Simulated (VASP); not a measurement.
# Hf7SiO15 (a cell with a defect) in VASP: notebook, part 2 of 2

VASP 6.6.1. Earlier steps stand in the parts before.

## (3) Single point, PBE

INCAR reads:

```
PREC     = Accurate       # precision mode
ENCUT    = 520            # plane-wave cutoff, eV
EDIFF    = 1E-6           # SCF threshold, eV
ISMEAR   = -1             # smearing method
SIGMA    = 0.01           # smearing width, eV
LREAL    = F              # projectors in reciprocal space
LASPH    = T              # aspherical terms in the spheres
NELM     = 120            # most SCF steps
ALGO     = Normal         # electronic algorithm
ISIF     = 2              # what is computed and relaxed
LWAVE    = F              # write WAVECAR
LCHARG   = F              # write CHGCAR
GGA      = PE             # functional
NBANDS   = 99             # bands
GGA_COMPAT= F
```

KPOINTS reads:

```
Automatic mesh
0
Gamma
  1 1 1
  0.25 0.25 0.25
```

POSCAR reads:

```
Hf7SiO15
1.0
   -3.6047748000      3.6047748000      5.2647067900
    3.6047748000     -3.6047748000      5.2647067900
    3.6047748000      3.6047748000     -5.2647067900
Hf Si O
7 1 15
Direct
    0.0033170368      0.0278309121      0.5031271302
   -0.0387417502      0.5022852510     -0.0215110525
    0.4623485415     -0.0390060785     -0.0416634903
    0.0209272804      0.0325313340      0.0097087896
   -0.0310624634      0.5164116811      0.5071739849
    0.4737051581     -0.0209149219      0.4868517723
    0.4839703928      0.5229434238      0.0180266462
    0.4916894540      0.5161785011      0.4928242674
    0.1197982994      0.3628867165      0.7840026512
    0.1296759745      0.8437588625      0.3027087850
    0.5496059810      0.7968291917      0.6821896336
    0.4268193865      0.1596628917      0.7942188233
    0.6010269743      0.4570365647      0.3232218556
    0.9159958375      0.1647235251      0.2599914147
    0.9410727401      0.6900061547      0.8190465879
    0.2150634630      0.3963513481      0.2562295986
    0.1063841038      0.8960334323      0.7149120661
    0.6058079687      0.4280340340      0.6875799842
    0.6727983473      0.8656237077      0.2159269422
    0.3515930835      0.0405223337      0.2036202095
    0.3123054612      0.6234948037      0.7617839261
    0.8288299902      0.1246542398      0.7564724986
    0.8335077090      0.5223559555      0.1852640004
```

Potentials or basis: VASP PAW PBE potentials, release 64 (Hf_pv, Si, O).

Run with:

```console
> cat potpaw_PBE.64/Hf_pv/POTCAR potpaw_PBE.64/Si/POTCAR potpaw_PBE.64/O/POTCAR > POTCAR
> mpirun -np 1 vasp_std > vasp.out
```

OUTCAR:

```text
PREC = Accurate
   ENCUT = 520
   EDIFF = 1E-6
   ISMEAR = -1
   LREAL = F
   LASPH = T
   NELM = 120
   ISIF = 2
   GGA = PE

 ion  position               nearest neighbor table
   1  0.003  0.028  0.503-  19 2.01   9 2.02  10 2.03  17 2.05  14 2.28  12 2.52  22 2.57   6 3.51
                             3 3.56   5 3.57   7 3.58   2 3.59   4 3.63   2 3.64   3 3.70   4 3.70
   2  0.961  0.502  0.978-  23 2.10  10 2.11   9 2.13  15 2.18  18 2.19  22 2.27  16 2.42   8 3.50
                             5 3.54   4 3.56   1 3.59   6 3.63   1 3.64   7 3.65   7 3.69   6 3.71
   3  0.462  0.961  0.958-  21 2.06  17 2.15  20 2.15  19 2.17  11 2.17  12 2.26  14 2.74   8 3.40
                             4 3.44   7 3.44   5 3.45   1 3.56   6 3.57   1 3.70   6 3.76
   4  0.021  0.033  0.010-  15 2.06  20 2.06  22 2.10  14 2.11  16 2.24  17 2.28  11 2.87  10 2.90
                             3 3.44   8 3.50   5 3.50   2 3.56   6 3.57   1 3.63   6 3.69   1 3.70
   5  0.969  0.516  0.507-  21 2.05  23 2.06  15 2.09  14 2.14  13 2.23  17 2.30   9 2.56   8 3.44
                             3 3.45   4 3.50   7 3.54   2 3.54   1 3.57   7 3.67   4 3.74   1 3.78
   6  0.474  0.979  0.487-  20 2.08  10 2.10  22 2.12  12 2.15  11 2.29  18 2.77  19 2.82   7 3.37
                             8 3.41   1 3.51   3 3.57   4 3.57   2 3.63   4 3.69   2 3.71   3 3.76
   7  0.484  0.523  0.018-  21 2.14  19 2.17  12 2.19  23 2.20   9 2.20  13 2.25  18 2.76   6 3.37
                             3 3.44   8 3.48   5 3.54   1 3.58   2 3.65   5 3.67   2 3.69   1 3.77
   8  0.492  0.516  0.493-  16 1.67  13 1.68  11 1.68  18 1.68   3 3.40   6 3.41   5 3.44   7 3.48
                             4 3.50   2 3.50
   9  0.120  0.363  0.784-   1 2.02   2 2.13   7 2.20   5 2.56
  10  0.130  0.844  0.303-   1 2.03   6 2.10   2 2.11   4 2.90
  11  0.550  0.797  0.682-   8 1.68   3 2.17   6 2.29   4 2.87
  12  0.427  0.160  0.794-   6 2.15   7 2.19   3 2.26   1 2.52
  13  0.601  0.457  0.323-   8 1.68   5 2.23   7 2.25
  14  0.916  0.165  0.260-   4 2.11   5 2.14   1 2.28   3 2.74
  15  0.941  0.690  0.819-   4 2.06   5 2.09   2 2.18
  16  0.215  0.396  0.256-   8 1.67   4 2.24   2 2.42
  17  0.106  0.896  0.715-   1 2.05   3 2.15   4 2.28   5 2.30
  18  0.606  0.428  0.688-   8 1.68   2 2.19   7 2.76   6 2.77
  19  0.673  0.866  0.216-   1 2.01   7 2.17   3 2.17   6 2.82
  20  0.352  0.041  0.204-   4 2.06   6 2.08   3 2.15
  21  0.312  0.623  0.762-   5 2.05   3 2.06   7 2.14
  22  0.829  0.125  0.756-   4 2.10   6 2.12   2 2.27   1 2.57
[... 189 lines left out ...]
  volume of cell :      273.65
 maximum number of plane-waves:      7352
 NGX is ok and might be reduce to    54
   NGX = 27   NGY = 27   NGZ = 27

 number of electron     164.0000005 magnetization

 Free energy of the ion-electron system (eV)
  ---------------------------------------------------
  ext. energy  EPLUGINS =         0.00000000
  ---------------------------------------------------
  free energy    TOTEN  =      -224.31170396 eV

  energy without entropy =     -224.31170396  energy(sigma->0) =     -224.31170396

 E-fermi :   6.5333     XC(G=0): -11.2610

 val. band max:        6.2141732419   @ k =   0.2500   0.2500   0.2500
 cond. band min:       7.4519426093   @ k =   0.2500   0.2500   0.2500
 fundamental gap:      1.2377693674
 Fermi energy:         6.5333242522

 k-point     1 :       0.2500    0.2500    0.2500
  band No.  band energies     occupation
      1     -26.8747      2.00000
      2     -26.8204      2.00000
      3     -26.7151      2.00000
      4     -26.5896      2.00000
      5     -26.5388      2.00000
      6     -26.4828      2.00000
[... 86 lines left out ...]
     93       8.7353      0.00000
     94       8.8927      0.00000
 [bands above 94 left out]

------------------------ aborting loop because EDIFF is reached ----------------------------------------

  FORCE on cell =-STRESS in cart. coord.  units (eV):
  Direction    XX          YY          ZZ          XY          YZ          ZX
  --------------------------------------------------------------------------------------
  -------------------------------------------------------------------------------------
  Total       -8.6667825    -18.4731276     -8.2400409     -1.7208269      4.4603560     -0.0352343
  in kB      -50.7432200   -108.1584752    -48.2446867    -10.0752845     26.1149770     -0.2062938
  external PRESSURE =     -69.0487940 kB  Pullay stress =       0.0000000 kB

 VOLUME and BASIS-vectors are now :
 -----------------------------------------------------------------------------
  energy-cutoff  :      520.00
  volume of cell :      273.65
      direct lattice vectors                 reciprocal lattice vectors
    -3.604774800  3.604774800  5.264706790     0.000000000  0.138704920  0.094972051
     3.604774800 -3.604774800  5.264706790     0.138704920  0.000000000  0.094972051
     3.604774800  3.604774800 -5.264706790     0.138704920  0.138704920  0.000000000

 POSITION                                       TOTAL-FORCE (eV/Angst)
 -----------------------------------------------------------------------------------
      1.90203      1.72529     -2.48483        -0.108189      0.094852     -0.018404
      1.87274      5.18173      2.55367         0.070903      0.033275     -0.009049
      5.25209      1.65708      2.44812        -0.133858     -0.061704     -0.073850
      0.07683     -0.00683      0.23033        -0.045710      0.017838      0.006377
      0.19699      3.45950      5.14981         0.095580      0.071529      0.150962
      3.57677     -0.06679      5.08538         0.021344     -0.097766      0.046127
[... 15 lines left out ...]
      0.18852      5.26531      1.03721         0.063310      0.062257     -0.040823
     -0.45380      1.78947      6.16286         0.173959     -0.018717      0.088750
 -----------------------------------------------------------------------------------
    total drift:                               -0.000057      0.000524     -0.000553

  FREE ENERGIE OF THE ION-ELECTRON SYSTEM (eV)
  ---------------------------------------------------
  free  energy   TOTEN  =      -224.3117039610 eV

  energy  without entropy=     -224.3117039610  energy(sigma->0) =     -224.31170396
```

OSZICAR:

```text
N       E                     dE             d eps       ncg     rms          rms(c)
DAV:   1     0.108055429692E+04    0.10806E+04   -0.92303E+04   198   0.164E+03
DAV:   2    -0.184210150898E+03   -0.12648E+04   -0.12315E+04   241   0.421E+02
DAV:   3    -0.261790607866E+03   -0.77580E+02   -0.77084E+02   220   0.947E+01
DAV:   4    -0.263380764654E+03   -0.15902E+01   -0.15800E+01   236   0.137E+01
DAV:   5    -0.263414308239E+03   -0.33544E-01   -0.33493E-01   236   0.188E+00    0.126E+02
DAV:   6    -0.224785153080E+03    0.38629E+02   -0.20830E+02   244   0.431E+01    0.103E+02
DAV:   7    -0.224383550042E+03    0.40160E+00   -0.12508E+01   236   0.128E+01    0.620E+01
DAV:   8    -0.224412749446E+03   -0.29199E-01   -0.14958E+00   244   0.489E+00    0.135E+01
DAV:   9    -0.224310924704E+03    0.10182E+00   -0.46473E-01   228   0.294E+00    0.495E+00
DAV:  10    -0.224313434717E+03   -0.25100E-02   -0.86035E-02   236   0.102E+00    0.647E-01
DAV:  11    -0.224311070372E+03    0.23643E-02   -0.13833E-02   236   0.565E-01    0.754E-01
DAV:  12    -0.224311650851E+03   -0.58048E-03   -0.47428E-03   228   0.232E-01    0.112E-01
DAV:  13    -0.224311666262E+03   -0.15411E-04   -0.61329E-04   236   0.917E-02    0.912E-02
DAV:  14    -0.224311696723E+03   -0.30460E-04   -0.12596E-04   228   0.377E-02    0.235E-02
DAV:  15    -0.224311702966E+03   -0.62435E-05   -0.27400E-05   228   0.232E-02    0.257E-02
DAV:  16    -0.224311703961E+03   -0.99474E-06   -0.66655E-06   212   0.892E-03
   1 F= -.22431170E+03 E0= -.22431170E+03  d E =-.906308E-14
```

Wall time 89 s (1 thread of Intel Xeon (Emerald Rapids), shared host); peak memory 0.43 GiB.

What came out:

```yaml
Free_energy: -224.3117 eV
Pressure: -6.9 GPa
Largest_force: 0.711 eV/Å
```

Forces on the atoms (eV/Å):
```
Hf  -0.108  0.095 -0.018
Hf   0.071  0.033 -0.009
Hf  -0.134 -0.062 -0.074
Hf  -0.046  0.018  0.006
Hf   0.096  0.072  0.151
Hf   0.021 -0.098  0.046
Hf   0.150  0.075 -0.122
Si   0.034  0.002 -0.083
O   -0.088 -0.197 -0.020
O    0.101 -0.102  0.140
O    0.075 -0.082  0.094
O    0.008 -0.002 -0.020
O   -0.546  0.386 -0.241
O    0.091 -0.237 -0.111
O   -0.041  0.075  0.113
O    0.039 -0.176 -0.149
O   -0.044  0.005 -0.016
O   -0.098  0.203  0.098
O    0.096 -0.015  0.013
O    0.022 -0.110  0.124
O    0.062  0.074  0.030
O    0.063  0.062 -0.041
O    0.174 -0.019  0.089
```

Levels at points of the mesh, in eV from the Fermi level:
| k point | band 78 | band 79 | band 80 | band 81 | band 82 | band 83 | band 84 | band 85 | band 86 | band 87 |
| --- | --- | --- | --- | --- | --- | --- | --- | --- | --- | --- |
| (0.25, 0.25, 0.25) | -4.07 | -3.96 | -3.77 | -3.55 | -0.32 | 0.92 | 0.99 | 1.18 | 1.41 | 1.54 |

Caveat: the k points lie up to 1.06 Å⁻¹ apart, too coarse for converged energies, forces and pressures; spin-orbit coupling is left out, which moves the levels of the heavy elements.

## (4) Single point, PBE

INCAR reads:

```
SYSTEM = Hf7SiO15
PREC = Accurate
ENCUT = 520
EDIFF = 1E-6
ISMEAR = -1
SIGMA = 0.01
LREAL = .False.
LASPH = .True.
NELM = 120
ALGO = Normal
ISIF = 2
LWAVE = .False.
LCHARG = .False.
GGA = PE
NBANDS = 99
GGA_COMPAT = .False.
```

KPOINTS is that of step 3.

POSCAR reads:

```
Hf7SiO15
1.0
   -3.6047748000      3.6047748000      5.2647067900
    3.6047748000     -3.6047748000      5.2647067900
    3.6047748000      3.6047748000     -5.2647067900
Hf Si O
7 1 15
Direct
    0.0015315228      0.0091279624      0.5098444693
   -0.0025088005      0.5077209206      0.0018941236
    0.4893903939     -0.0328873179     -0.0169967168
   -0.0219165264     -0.0214869863     -0.0100902419
    0.0280855138      0.5093801013      0.5067391412
    0.5036871849      0.0320833605      0.5009857438
    0.4880860658      0.5070538245      0.0319921972
    0.5070759946      0.4971363506      0.4769954252
    0.1204004590      0.3411471311      0.7656935192
    0.0722358806      0.8737940453      0.2476358357
    0.6083189985      0.7921604537      0.7308281724
    0.4362386895      0.1541439441      0.7883417478
    0.3603218096      0.6866099587      0.2375178436
    0.8573844108      0.1640032767      0.2317528874
    0.9489737622      0.6473354121      0.7736221996
    0.2125475989      0.4391690474      0.3228598547
    0.1374401479      0.8717294161      0.7017849530
    0.6228490989      0.3944591177      0.6725985730
    0.6648179063      0.9082364990      0.2867236733
    0.3259674142      0.0522524219      0.1850308423
    0.3629400539      0.6280133861      0.8100772819
    0.8569412195      0.1369024781      0.7960327646
    0.8326375336      0.5524680942      0.2014555277
```

Run with:

```console
> cat potpaw_PBE.64/Hf_pv/POTCAR potpaw_PBE.64/Si/POTCAR potpaw_PBE.64/O/POTCAR > POTCAR
> mpirun -np 1 vasp_std > vasp.out
```

Run time: 64 s. Hardware: 1 thread of Intel Xeon 8481C, shared host; peak memory 0.43 GiB.

Results (log left out):

| Item | Value |
| --- | --- |
| Free energy | -224.4500 eV |
| Pressure | -7.4 GPa |
| Largest force | 0.176 eV/Å |

Forces in eV/Å, atoms in the order of the input:
```
Hf  -0.006  0.001 -0.003
Hf  -0.018 -0.001  0.056
Hf  -0.107 -0.001 -0.140
Hf  -0.053  0.053 -0.074
Hf   0.060  0.065  0.099
Hf  -0.069 -0.036  0.064
Hf   0.033 -0.144  0.032
Si  -0.018 -0.005  0.020
O    0.008  0.038 -0.030
O    0.004 -0.044 -0.015
O    0.134  0.058  0.054
O    0.009 -0.014  0.035
O   -0.016 -0.012  0.051
O    0.007  0.007  0.026
O    0.012  0.008  0.049
O    0.053 -0.113 -0.079
O   -0.041  0.012  0.023
O   -0.061  0.125 -0.069
O    0.027  0.001  0.024
O   -0.021  0.018 -0.045
O    0.058 -0.017 -0.027
O    0.005 -0.006 -0.023
O    0.001  0.007 -0.026
```

Stress tensor (GPa, compression positive):
```
-7.25 -0.15  1.57
-0.15 -8.32  0.41
 1.57  0.41 -6.58
```

Levels at points of the mesh, in eV from the Fermi level:
```tsv
k point	band 79	band 80	band 81	band 82	band 83	band 84	band 85	band 86
(0.25, 0.25, 0.25)	-2.44	-2.27	-2.16	-0.28	2.20	2.40	2.62	2.67
```

Caveat: the k points lie up to 1.06 Å⁻¹ apart, too coarse for converged energies, forces and pressures; spin-orbit coupling is left out, which moves the levels of the heavy elements.
